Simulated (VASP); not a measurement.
Input of a VASP 6.6.1 run:

The input INCAR:

```
  PREC = Accurate
  ENCUT = 600
  EDIFF = 1E-8
  ISMEAR = 0
  SIGMA = 0.01
  LREAL = F
  LASPH = T
  NELM = 80
  ALGO = Normal
  ISIF = 3
  LWAVE = F
  LCHARG = F
  GGA = PS
  IBRION = 6
  NFREE = 2
  POTIM = 0.015
  NSW = 1
```

Contents of KPOINTS:

```
regular mesh
0
Gamma
  6 6 6
```

The input POSCAR:

```
RbBr
1.0
    3.9498679224      0.0000000000      0.0000000000
    0.0000000000      3.9498679224      0.0000000000
    0.0000000000      0.0000000000      3.9498679224
Rb Br
1 1
Direct
    0.0000000000      0.0000000000      0.0000000000
    0.5000000000      0.5000000000      0.5000000000
```

Potentials or basis: VASP PAW PBE potentials, release 64 (Rb_sv, Br).

The run is started by

```console
$ cat potpaw_PBE.64/Rb_sv/POTCAR potpaw_PBE.64/Br/POTCAR > POTCAR
$ mpirun -np 1 vasp_std > vasp.out
```

Task: Predict the elastic constants C11, C12, C44.

Result: 49, 16, 14 GPa.

Task: Estimate the Voigt bulk modulus.

Result: 27 GPa.

Task: Predict the highest phonon frequency at Γ, LO-TO splitting left out.

Result: 97 cm⁻¹.

Clamped-ion elastic tensor (GPa):
```
49 16 16  0  0  0
16 49 16  0  0  0
16 16 49  0  0  0
 0  0  0 14  0  0
 0  0  0  0 14  0
 0  0  0  0  0 14
```

On the elastic constants: the cell is under a pressure of 2.1 GPa, the mean of the first three numbers on OUTCAR's first "in kB" line. By convention, VASP's IBRION = 6 tables give the curvature of the energy in logarithmic strain, while the moduli and stability follow from the slopes of stress against strain. In a stressed cell the two differ by the pressure in the nine constants of the upper-left block (C11, C12, …, C33). So 2.1 GPa was added to those nine, and the others, such as C44, are unchanged. That makes C11 49 GPa in place of 47, and the Voigt bulk modulus 27 GPa in place of 25.

Caveat: the cell is under stress, which shifts elastic constants; the PAW data sets were made with another functional, which shifts forces and pressure a little.

Time and hardware: the PBEsol elastic-constant run behind this (2 atoms in its input) took 3.9 min of wall time on one MPI rank of Intel Xeon Platinum 8488C (Sapphire Rapids). The host was shared with other jobs, which can slow a run.
